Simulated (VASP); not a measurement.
Set up this calculation in VASP 6.6.1, as the native input.

* Task: single point
* Functional: revPBE
* Potentials or basis: VASP PAW PBE potentials, release 64 (Sr_sv)
* Cutoff: 520 eV
* k mesh: 8 × 8 × 8
* Occupations: gaussian, width 0.025 eV
* Spin: non-collinear spin, zero start, spin-orbit coupling
* Starting moments: [[0.0, 0.0, 0.0]] μB
* Dipole correction: no
* Further INCAR settings: ALGO = Normal; EDIFF = 1e-06; NBANDS = 21

The structure of Sr lies in POSCAR:

```
Sr
1.0
    0.0000000000      3.0823855122      3.0823855122
    3.0823855122      0.0000000000      3.0823855122
    3.0823855122      3.0823855122      0.0000000000
Sr
1
Direct
    0.0000000000      0.0000000000      0.0000000000
```

The input as run:

INCAR

```
SYSTEM = Sr
PREC = Accurate ; ENCUT = 520
EDIFF = 1E-6 ; ISMEAR = 0
SIGMA = 0.025 ; LREAL = .False.
LASPH = .True. ; NELM = 150
ALGO = Normal ; ISIF = 2
LWAVE = .False. ; LCHARG = .False.
LNONCOLLINEAR = .True. ; MAGMOM = 0 0 0
LORBIT = 11 ; LSORBIT = .True.
GGA_COMPAT = .False. ; LORBMOM = .True.
GGA = RE ; NBANDS = 21
```

KPOINTS

```
Automatic mesh
0
Gamma
  8 8 8
  0 0 0
```

Potentials or basis: VASP PAW PBE potentials, release 64 (Sr_sv).

Command:

```sh
$ cat potpaw_PBE.64/Sr_sv/POTCAR > POTCAR
$ mpirun -np 1 vasp_ncl > vasp.out
```

It gave:

- Pressure: -0.3 GPa
- Net moment: 0.00 μB per cell
- Valence electrons inside the program's atomic spheres: Sr 7.93

Caveat: the PAW data sets were made with another functional, which shifts forces and pressure a little.

Run time: 48 s on 1 thread of Intel(R) Xeon(R) Platinum 8259CL CPU @ 2.50GHz (Skylake/Cascade Lake), with other jobs on the host, peak memory 0.32 GiB.
